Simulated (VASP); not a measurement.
# Be3Te2Se (P6/mmm) in VASP: a series of runs

Runs on Be3Te2Se. Level: PBE. Tasks: single point.

Program: VASP 6.6.1. These are calculated values, not measurements. Logs are shortened: lines on timing, memory, paths and dates and some standing lists are left out, and cuts for length are marked.

## 1. The cell of the first run

The structure is hexagonal, space group P6/mmm (No. 191). Conventional cell: a = 3.667 Å, b = 3.667 Å, c = 10.490 Å, α = 90.00°, β = 90.00°, γ = 120.00°. Be (site symmetry -6m2) has 6 Be at 2.12 Å within 2.8 Å. Within 2.8 Å of Be (site symmetry 6/mmm) lie 6 Be at 2.12 Å and 2 Te at 2.62 Å. Te (site symmetry 6mm) has 7 Be at 2.62 to 3.37 Å and 1 Se at 2.62 Å within 3.5 Å. Within 3.5 Å of Se (site symmetry 6/mmm) lie 2 Te at 2.62 Å.

The cell was built from a structure type or drawn by symmetry, and may not be a known phase.

## 2. Single point, PBE

Contents of INCAR:

```
PREC = Accurate
ENCUT = 600
EDIFF = 1E-6
ISMEAR = 0
SIGMA = 0.15
LREAL = F
LASPH = T
NELM = 120
ALGO = Normal
ISIF = 2
LWAVE = F
LCHARG = T
GGA = PE
LELF = T
LVHAR = T
NBANDS = 21
GGA_COMPAT = F
```

Contents of KPOINTS:

```
Automatic mesh
0
Gamma
  3 3 2
```

Contents of POSCAR:

```
Be3Te2Se
1.0
    3.6674181724     -0.0000000023      0.0000000000
   -1.8337090842      3.1760773048      0.0000000000
    0.0000000000      0.0000000000     10.4903172614
Be Te Se
3 2 1
Direct
    0.3333333333      0.6666666667      0.5000000000
    0.6666666667      0.3333333333      0.5000000000
    0.0000000000      0.0000000000      0.5000000000
    0.0000000000      0.0000000000      0.2502070455
    0.0000000000      0.0000000000      0.7497929545
    0.0000000000      0.0000000000      0.0000000000
```

Potentials or basis: VASP PAW PBE potentials, release 64 (Be, Te, Se).

Command:

```
> cat potpaw_PBE.64/Be/POTCAR potpaw_PBE.64/Te/POTCAR potpaw_PBE.64/Se/POTCAR > POTCAR
> mpirun -np 1 vasp_std > vasp.out
```

OUTCAR:

```text
PREC = Accurate
   ENCUT = 600
   EDIFF = 1E-6
   ISMEAR = 0
   LREAL = F
   LASPH = T
   NELM = 120
   ISIF = 2
   GGA = PE

 ion  position               nearest neighbor table
   1  0.333  0.667  0.500-   3 2.12   2 2.12   2 2.12   3 2.12   3 2.12   2 2.12
   2  0.667  0.333  0.500-   3 2.12   1 2.12   1 2.12   3 2.12   3 2.12   1 2.12
   3  0.000  0.000  0.500-   1 2.12   2 2.12   2 2.12   1 2.12   2 2.12   1 2.12   4 2.62   5 2.62

   4  0.000  0.000  0.250-   3 2.62   6 2.62
   5  0.000  0.000  0.750-   3 2.62   6 2.62
   6  0.000  0.000  0.000-   4 2.62   5 2.62

  LATTYP: Found a hexagonal cell.
 ALAT       =     3.6674181724
 C/A-ratio  =     2.8604093584

  Lattice vectors:

 A1 = (   3.6674181724,  -0.0000000023,   0.0000000000)
 A2 = (  -1.8337090842,   3.1760773048,   0.0000000000)
 A3 = (   0.0000000000,   0.0000000000,  10.4903172614)

Analysis of symmetry for initial positions (statically):
=====================================================================
 Subroutine PRICEL returns:
 Original cell was already a primitive cell.

 Routine SETGRP: Setting up the symmetry group for a
 hexagonal supercell.

 Subroutine GETGRP returns: Found 24 space group operations
 (whereof 24 operations were pure point group operations)
 out of a pool of 24 trial point group operations.

The static configuration has the point symmetry D_6h.

Analysis of symmetry for dynamics (positions and initial velocities):
=====================================================================
 Subroutine PRICEL returns:
 Original cell was already a primitive cell.

 Routine SETGRP: Setting up the symmetry group for a
 hexagonal supercell.

 Subroutine GETGRP returns: Found 24 space group operations
 (whereof 24 operations were pure point group operations)
 out of a pool of 24 trial point group operations.

The dynamic configuration has the point symmetry D_6h.

 Subroutine INISYM returns: Found 24 space group operations
 (whereof 24 operations are pure point group operations),
 and found     1 'primitive' translations

----------------------------------------------------------------------------------------

                                     Primitive cell
[... 78 lines left out ...]
   ENCUT  =  600.0 eV  44.10 Ry    6.64 a.u.   7.32  7.32 20.95*2*pi/ulx,y,z
   NELM   =    120;   NELMIN=  2; NELMDL= -5     # of ELM steps
   EDIFF  = 0.1E-05   stopping-criterion for ELM
   LREAL  =      F    real-space projection
   EDIFFG = 0.1E-04   stopping-criterion for IOM
   NSW    =      0    number of steps for IOM
   IBRION =     -1    ionic relax: 0-MD 1-quasi-New 2-CG
   NFREE  =      0    steps in history (QN), initial steepest desc. (CG)
   ISIF   =      2    stress and relaxation
   ISYM   =      2    0-nonsym 1-usesym 2-fastsym
   POTIM  = 0.5000    time-step for ionic-motion
   TEBEG  =    0.0;   TEEND  =   0.0 temperature during run
   PSTRESS=    0.0 pullay stress
   NELECT =      24.0000    total number of electrons
   NUPDOWN=      -1.0000    fix difference up-down
   EMIN   =  10.00;   EMAX   =-10.00  energy-range for DOS
   EFERMI =   0.00;   METHOD = LEGACY
   ISMEAR =     0;   SIGMA  =   0.15  broadening in eV -4-tet -1-fermi 0-gaus
   EFERMI_NEDOS =   21; number of points for ismear=-14 and -15
   IALGO  =     38    algorithm
   IMIX   =      4    mixing-type and parameters
     AMIX     =   0.40;   BMIX     =  1.00
     AMIX_MAG =   1.60;   BMIX_MAG =  1.00
  volume/ion in A,a.u.               =      20.37       137.43
  Fermi-wavevector in a.u.,A,eV,Ry     =   0.951624  1.798308 12.321266  0.905587
  Thomas-Fermi vector in A             =   2.080111
   LORBIT       =      0    0 simple, 1 ext, 2 COOP (PROOUT), +10 PAW based schemes
   GGA     = PE    functional components
   LHFCALC =     F    Hartree Fock is set to
   AEXX    =    0.0000 exact exchange contribution
   IVDW    =     0    specifies the selected vdW correction
   LEPSILON=     F    determine dielectric tensor
   LRPA    =     F    only Hartree local field effects (RPA)
 non-spin polarized calculation
 Gauss-broadening in eV      SIGMA  =   0.15
  energy-cutoff  :      600.00
  volume of cell :      122.19
 maximum number of plane-waves:      4127
 NGX is ok and might be reduce to    30
   NGX = 15   NGY = 15   NGZ = 41

 number of electron      23.9999999 magnetization

 Free energy of the ion-electron system (eV)
  ---------------------------------------------------
  ext. energy  EPLUGINS =         0.00000000
  ---------------------------------------------------
  free energy    TOTEN  =       -18.88256547 eV

  energy without entropy =      -18.84889019  energy(sigma->0) =      -18.86572783

 E-fermi :   5.0688     XC(G=0):  -9.3605

 val. band max:        4.8977929544   @ k =   0.3333   0.0000   0.0000
 cond. band min:       5.1725743250   @ k =   0.3333   0.0000   0.0000
 fundamental gap:      0.2747813706
 Fermi energy:         5.0687640941

 k-point     1 :       0.0000    0.0000    0.0000
  band No.  band energies     occupation
      1      -8.8863      2.00000
      2      -7.4418      2.00000
      3      -6.4384      2.00000
      4      -2.2895      2.00000
      5      -1.0665      2.00000
      6       4.2825      2.00000
[... 133 lines left out ...]
     20      11.4127      0.00000
     21      13.2634      0.00000

------------------------ aborting loop because EDIFF is reached ----------------------------------------

  FORCE on cell =-STRESS in cart. coord.  units (eV):
  Direction    XX          YY          ZZ          XY          YZ          ZX
  --------------------------------------------------------------------------------------
  -------------------------------------------------------------------------------------
  Total        0.1725677      0.1725677      0.3576555      0.0000000      0.0000000     -0.0000000
  in kB        2.2627162      2.2627162      4.6895948      0.0000000      0.0000000     -0.0000000
  external PRESSURE =       3.0716758 kB  Pullay stress =       0.0000000 kB

 VOLUME and BASIS-vectors are now :
 -----------------------------------------------------------------------------
  energy-cutoff  :      600.00
  volume of cell :      122.19
      direct lattice vectors                 reciprocal lattice vectors
     3.667418172 -0.000000002  0.000000000     0.272671387  0.157426899  0.000000000
    -1.833709084  3.176077305  0.000000000     0.000000000  0.314853797  0.000000000
     0.000000000  0.000000000 10.490317261     0.000000000  0.000000000  0.095326002

 POSITION                                       TOTAL-FORCE (eV/Angst)
 -----------------------------------------------------------------------------------
      0.00000      2.11738      5.24516         0.000000     -0.000000     -0.000000
      1.83371      1.05869      5.24516        -0.000000      0.000000     -0.000000
      0.00000      0.00000      5.24516        -0.000000      0.000000     -0.000000
      0.00000      0.00000      2.62475        -0.000000      0.000000     -0.006671
      0.00000      0.00000      7.86557         0.000000     -0.000000      0.006671
      0.00000      0.00000      0.00000        -0.000000      0.000000     -0.000000
 -----------------------------------------------------------------------------------
    total drift:                                0.000000     -0.000000     -0.000000

  FREE ENERGIE OF THE ION-ELECTRON SYSTEM (eV)
  ---------------------------------------------------
  free  energy   TOTEN  =       -18.8825654727 eV

  energy  without entropy=      -18.8488901894  energy(sigma->0) =      -18.86572783
```

It took 17 s on 1 thread of Intel Xeon 6975P-C (Granite Rapids), shared host; peak memory 0.25 GiB.

What came out:

```yaml
Free_energy: -18.8826 eV
Pressure: 0.3 GPa
Largest_force: 0.007 eV/Å
Band_gap_on_the_k_mesh: zero (bands 12 and 13 overlap by 3.23 eV)
```

Forces in eV/Å, atoms in the order of the input:
```
Be   0.000  0.000  0.000
Be   0.000  0.000  0.000
Be   0.000  0.000  0.000
Te   0.000  0.000 -0.007
Te   0.000  0.000  0.007
Se   0.000  0.000  0.000
```

Caveat: the k points lie up to 0.66 Å⁻¹ apart, too coarse for converged energies and pressures of a metal; spin-orbit coupling is left out, which moves the levels of the heavy elements.

## 3. Single point, PBE

This run uses another cell than the first one, of 20.80 Å³/atom.

Contents of INCAR:

```
  PREC = Accurate
  ENCUT = 600
  EDIFF = 1E-6
  ISMEAR = 0
  SIGMA = 0.15
  LREAL = False
  LASPH = True
  NELM = 120
  ALGO = Normal
  ISIF = 2
  LWAVE = False
  LCHARG = False
  GGA = PE
  NBANDS = 21
  GGA_COMPAT = False
```

Contents of KPOINTS:

```
Automatic mesh
0
Gamma
  3 3 3
```

Contents of POSCAR:

```
Be3Te2Se
1.0
    6.4385469810      0.0000000000      0.0000000000
   -3.2192734905      5.5759452490      0.0000000000
    0.0000000000      0.0000000000      3.4766432072
Be Te Se
3 2 1
Direct
    0.5000000000      0.0000000000      0.5000000000
    0.5000000000      0.5000000000      0.5000000000
    0.0000000000      0.5000000000      0.5000000000
    0.3333333333      0.6666666667      0.0000000000
    0.6666666667      0.3333333333      0.0000000000
    0.0000000000      0.0000000000      0.0000000000
```

Potentials or basis: VASP PAW PBE potentials, release 64 (Be, Te, Se).

Command:

```
> cat potpaw_PBE.64/Be/POTCAR potpaw_PBE.64/Te/POTCAR potpaw_PBE.64/Se/POTCAR > POTCAR
> mpirun -np 1 vasp_std > vasp.out
```

Wall time 16 s (1 thread of Intel Xeon 6975P-C (Granite Rapids), shared host); peak memory 0.27 GiB.

Results (log left out):

```yaml
Free_energy: -16.8207 eV
Pressure: 0.2 GPa
Band_gap_on_the_k_mesh: zero (bands 12 and 13 overlap by 1.25 eV)
```

Stress tensor (GPa, compression positive):
```
 0.40  0.00  0.00
 0.00  0.40  0.00
 0.00  0.00 -0.09
```

Levels at points of the mesh, in eV from the Fermi level:
| k point | band 9 | band 10 | band 11 | band 12 | band 13 | band 14 |
| --- | --- | --- | --- | --- | --- | --- |
| (0.00, 0.00, 0.00) | -0.51 | -0.51 | 0.25 | 1.00 | 1.59 | 3.49 |

Caveat: the k points lie up to 0.60 Å⁻¹ apart, too coarse for converged energies and pressures of a metal; spin-orbit coupling is left out, which moves the levels of the heavy elements.

## 4. Single point, PBE

This run uses another cell than the first one, of 32.67 Å³/atom.

INCAR is that of step 3.

Contents of KPOINTS:

```
regular mesh
0
Gamma
  2 2 3
```

Contents of POSCAR:

```
Be3Te2Se
1.0
    7.6535323705     -0.0000000036      0.0000000000
   -3.8267661821      6.6281534634      0.0000000000
    0.0000000000      0.0000000000      3.8644412705
Be Te Se
3 2 1
Direct
    0.5000000000      0.0000000000      0.5000000000
    0.0000000000      0.5000000000      0.5000000000
    0.5000000000      0.5000000000      0.5000000000
    0.3333333333      0.6666666667      0.5000000000
    0.6666666667      0.3333333333      0.5000000000
    0.0000000000      0.0000000000      0.0000000000
```

Command:

```
> cat potpaw_PBE.64/Be/POTCAR potpaw_PBE.64/Te/POTCAR potpaw_PBE.64/Se/POTCAR > POTCAR
> mpirun -np 1 vasp_std > vasp.out
```

Run time: 19 s. Hardware: 1 thread of Intel Xeon 6975P-C (Granite Rapids), shared host; peak memory 0.34 GiB.

The run converged. Its results:

| Item | Value |
| --- | --- |
| Free energy | -15.3779 eV |
| Pressure | 0.6 GPa |

Stress tensor (GPa, compression positive):
```
0.83 0.00 0.00
0.00 0.83 0.00
0.00 0.00 0.06
```

Levels at points of the mesh, in eV from the Fermi level:
```tsv
k point	band 10	band 11	band 12	band 13	band 14	band 15
(0.00, 0.00, 0.00)	-1.39	-1.14	0.05	0.36	1.27	1.27
(0.50, 0.00, 0.00)	-1.27	-1.23	-0.19	0.34	0.78	1.29
```

Caveat: the k points lie up to 0.54 Å⁻¹ apart; spin-orbit coupling is left out, which moves the levels of the heavy elements.

## 5. Single point, PBE

This run uses another cell than the first one, of 33.32 Å³/atom.

Contents of INCAR:

```
PREC = Accurate
ENCUT = 600
EDIFF = 1E-6
ISMEAR = 0
SIGMA = 0.15
LREAL = False
LASPH = True
NELM = 120
ALGO = Normal
ISIF = 2
LWAVE = False
LCHARG = False
GGA = PE
NBANDS = 21
GGA_COMPAT = False
```

Contents of KPOINTS:

```
Automatic mesh
0
Gamma
  2 2 3
```

Contents of POSCAR:

```
Be3Te2Se
1.0
    7.7072629316      0.0000000000      0.0000000000
   -3.8536314658      6.6746854924      0.0000000000
    0.0000000000      0.0000000000      3.8865627556
Be Te Se
3 2 1
Direct
    0.5000000000      0.0000000000      0.0000000000
    0.0000000000      0.5000000000      0.0000000000
    0.5000000000      0.5000000000      0.0000000000
    0.3333333333      0.6666666667      0.0000000000
    0.6666666667      0.3333333333      0.0000000000
    0.0000000000      0.0000000000      0.5000000000
```

Command:

```
> cat potpaw_PBE.64/Be/POTCAR potpaw_PBE.64/Te/POTCAR potpaw_PBE.64/Se/POTCAR > POTCAR
> mpirun -np 1 vasp_std > vasp.out
```

Wall time 22 s (1 thread of Intel Xeon 6975P-C (Granite Rapids), shared host); peak memory 0.34 GiB.

The run converged. Its results:

```yaml
Free_energy: -15.3862 eV
Pressure: 0.1 GPa
Band_gap_on_the_k_mesh: 0.17 eV (least direct gap 0.38 eV)
```

Stress tensor (GPa, compression positive):
```
 0.15  0.00  0.00
 0.00  0.15  0.00
 0.00  0.00 -0.08
```

Levels at points of the mesh, in eV from the valence-band top:
```
           k point  band 9  band 10  band 11  band 12  band 13  band 14  band 15  band 16
(0.00, 0.00, 0.00)   -1.32    -1.32    -1.14     0.00     0.38     1.27     1.27     2.25
(0.50, 0.00, 0.00)   -1.57    -1.21    -1.16    -0.16     0.36     0.79     1.31     1.55
```

Caveat: the k points lie up to 0.54 Å⁻¹ apart; spin-orbit coupling is left out, which moves the levels of the heavy elements; an odd mesh through Γ misses points on the zone boundary, where band edges can lie.

## 6. Single point, PBE

This run uses another cell than the first one, of 23.81 Å³/atom.

Contents of INCAR:

```
SYSTEM = Be3Te2Se
PREC = Accurate ; ENCUT = 600
EDIFF = 1E-6 ; ISMEAR = 0
SIGMA = 0.15 ; LREAL = .FALSE.
LASPH = .TRUE. ; NELM = 120
ALGO = Normal ; ISIF = 2
LWAVE = .FALSE. ; LCHARG = .TRUE.
GGA = PE ; LELF = .TRUE.
LVHAR = .TRUE. ; NBANDS = 21
GGA_COMPAT = .FALSE.
```

Contents of KPOINTS:

```
regular mesh
0
G
  3 3 2
  0 0 0
```

Contents of POSCAR:

```
Be3Te2Se
1.0
    4.9231538811     -0.0000000031      0.0000000000
   -2.4615769379      4.2635763294      0.0000000000
    0.0000000000      0.0000000000      6.8068047063
Be Te Se
3 2 1
Direct
    0.5000000000      0.0000000000      0.5000000000
    0.0000000000      0.5000000000      0.5000000000
    0.5000000000      0.5000000000      0.5000000000
    0.3333333333      0.6666666667      0.0000000000
    0.6666666667      0.3333333333      0.0000000000
    0.0000000000      0.0000000000      0.5000000000
```

Potentials or basis: VASP PAW PBE potentials, release 64 (Be, Te, Se).

Command:

```
> cat potpaw_PBE.64/Be/POTCAR potpaw_PBE.64/Te/POTCAR potpaw_PBE.64/Se/POTCAR > POTCAR
> mpirun -np 1 vasp_std > vasp.out
```

Run time: 21 s. Hardware: 1 thread of Intel Xeon 6975P-C (Granite Rapids), shared host; peak memory 0.28 GiB.

The run converged. Its results:

```yaml
Free_energy: -17.5130 eV
Pressure: -0.1 GPa
Band_gap_on_the_k_mesh: zero (bands 12 and 13 overlap by 0.43 eV)
```

Stress tensor (GPa, compression positive):
```
 0.03  0.00  0.00
 0.00  0.03  0.00
 0.00  0.00 -0.35
```

Levels at points of the mesh, in eV from the Fermi level:
```csv
k point,band 10,band 11,band 12,band 13,band 14,band 15
"(0.00, 0.00, 0.00)",-1.68,-1.57,0.00,0.00,0.29,1.53
"(0.00, 0.00, 0.50)",-1.95,-1.87,-0.10,-0.10,1.05,1.24
```

Caveat: the k points lie up to 0.49 Å⁻¹ apart; semilocal functionals underestimate gaps, so a narrow gap can read as zero; spin-orbit coupling is left out, which moves the levels of the heavy elements.

## 7. The runs side by side

```csv
cell,k mesh,gap on the mesh (eV),pressure (GPa)
"a = 3.667, b = 3.667, c = 10.490 Å, angles 90.0, 90.0, 120.0°, 6 atoms, atomic positions A",3 × 3 × 2,none,0.3
"a = 6.439, b = 6.439, c = 3.477 Å, angles 90.0, 90.0, 120.0°, 6 atoms, atomic positions B",3 × 3 × 3,none,0.2
"a = 7.654, b = 7.654, c = 3.864 Å, angles 90.0, 90.0, 120.0°, 6 atoms, atomic positions C",2 × 2 × 3,-,0.6
"a = 7.707, b = 7.707, c = 3.887 Å, angles 90.0, 90.0, 120.0°, 6 atoms, atomic positions C",2 × 2 × 3,0.17,0.1
"a = 4.923, b = 4.923, c = 6.807 Å, angles 90.0, 90.0, 120.0°, 6 atoms, atomic positions D",3 × 3 × 2,none,-0.1
```

Alike in all rows: task single point; level PBE; potentials or basis VASP PAW PBE potentials, release 64 (Be, Te, Se); no spin polarisation; cutoff (eV) 600; smearing gaussian 0.15 eV.

Caveats: all runs use coarse meshes; spin-orbit coupling is left out, which moves the levels of the heavy elements; an odd mesh through Γ misses points on the zone boundary, where band edges can lie (at least some runs); semilocal functionals underestimate gaps, so a narrow gap can read as zero (at least some runs).

Absolute energies hang on the potentials; compare differences alone.
